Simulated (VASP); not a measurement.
Runs of VASP 6.6.1 on AgBr. The structure is that of space group Fm-3m (No. 225), or close to it. The cells are those of the table. 

```csv
task,cell,cutoff (eV),gap on the mesh (eV),pressure (GPa)
electric field gradients,"a = 4.123, b = 4.123, c = 4.081 Å, angles 60.3, 60.3, 59.3°, 2 atoms",400,0.69,0.4
single point,"a = 4.102, b = 4.102, c = 4.081 Å, angles 60.2, 60.2, 59.7°, 2 atoms",500,0.72,1.0
single point,"a = 4.061, b = 4.061, c = 4.041 Å, angles 60.2, 60.2, 59.7°, 2 atoms",500,0.71,(b)
electric field gradients,"a = 4.123, b = 4.123, c = 4.163 Å, angles 59.7, 59.7, 60.7°, 2 atoms",400,0.70,-0.3
electric field gradients,"a = 4.102, b = 4.102, c = 4.081 Å, angles 60.2, 60.2, 59.7°, 2 atoms",400,0.72,0.8
single point,"a = 4.123, b = 4.123, c = 4.163 Å, angles 59.7, 59.7, 60.7°, 2 atoms",500,0.70,-0.2
electric field gradients,"a = 4.061, b = 4.061, c = 4.041 Å, angles 60.2, 60.2, 59.7°, 2 atoms",400,0.71,2.3
electric field gradients,"a = 4.061, b = 4.061, c = 4.081 Å, angles 59.8, 59.8, 60.3°, 2 atoms",400,0.72,1.8
single point,"a = 4.061, b = 4.061, c = 4.081 Å, angles 59.8, 59.8, 60.3°, 2 atoms",500,0.72,(a)
single point,"a = 4.123, b = 4.123, c = 4.081 Å, angles 60.3, 60.3, 59.3°, 2 atoms",500,0.69,0.6
```

Alike in all rows: level PBE; potentials or basis VASP PAW PBE potentials, release 64 (Ag, Br); no spin polarisation; k mesh 7 × 7 × 7; smearing fermi-dirac 0.03 eV.

Problem. Estimate the missing entries.

Solution. (a) 2.0; (b) 2.5.

Caveats: semilocal functionals underestimate gaps, and a narrow one can read as zero.

A k mesh can miss the band edges, and the runs leave out spin-orbit coupling on Ag, Br.

Timing: 10 timed runs behind this (inputs of 2 atoms) took 22 to 30 s of wall time each (median 24 s), on one MPI rank of Intel Xeon Platinum 8375C (Ice Lake). Launch command: `mpirun -np 1 vasp_std > vasp.out`. The hosts were shared with other jobs.
